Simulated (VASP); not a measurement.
Write the native input for VASP 6.6.1 that does the following.

| Quantity | Value |
| --- | --- |
| Task | relaxation of cell and atoms |
| Functional | PBE |
| Potentials or basis | VASP PAW PBE potentials, release 64 (Pd) |
| Cutoff | 500 eV |
| k mesh | 56 × 56 × 56 |
| Occupations | gaussian, width 0.1 eV |
| Spin | no spin polarisation |
| Dipole correction | no |
| Further INCAR settings | ALGO = Normal; EDIFF = 1e-07; IBRION = 2; EDIFFG = -0.003; NSW = 80; ISIF = 3 |

The structure of Pd lies in POSCAR:

```
Pd
1.0
    0.0000000000      1.9450000000      1.9450000000
    1.9450000000      0.0000000000      1.9450000000
    1.9450000000      1.9450000000      0.0000000000
Pd
1
Direct
    0.0000000000      0.0000000000      0.0000000000
```

These files were run (other wordings do the same):

INCAR

```
SYSTEM = Pd
PREC = Accurate
ENCUT = 500
EDIFF = 1E-7
ISMEAR = 0
SIGMA = 0.1
LREAL = .FALSE.
LASPH = .TRUE.
NELM = 120
ALGO = Normal
ISIF = 3
LWAVE = .FALSE.
LCHARG = .FALSE.
GGA = PE
IBRION = 2
NSW = 80
EDIFFG = -0.003
GGA_COMPAT = .FALSE.
NELMIN = 4
```

KPOINTS

```
regular mesh
0
G
  56 56 56
  0 0 0
```

Potentials or basis: VASP PAW PBE potentials, release 64 (Pd).

The run is started by

```console
$ cat potpaw_PBE.64/Pd/POTCAR > POTCAR
$ mpirun -np 1 vasp_std > vasp.out
```

It gave:

The relaxed volume is 15.30 Å³/atom. The relaxed cell is a = 2.787 Å, b = 2.787 Å, c = 2.787 Å, α = 60.00°, β = 60.00°, γ = 60.00°. The space group after relaxing (to 0.1 Å) is Fm-3m (No. 225), the energy gained by relaxing is 12.8 meV/atom and the ionic steps are 16. The pressure after relaxing is 0.0 GPa. The band gap on the k mesh is zero (bands 5 and 6 overlap by 1.49 eV).

Run time: 54 min on 1 thread of Oxide Virtual Turin-like Processor, with other jobs on the host, peak memory 0.73 GiB.
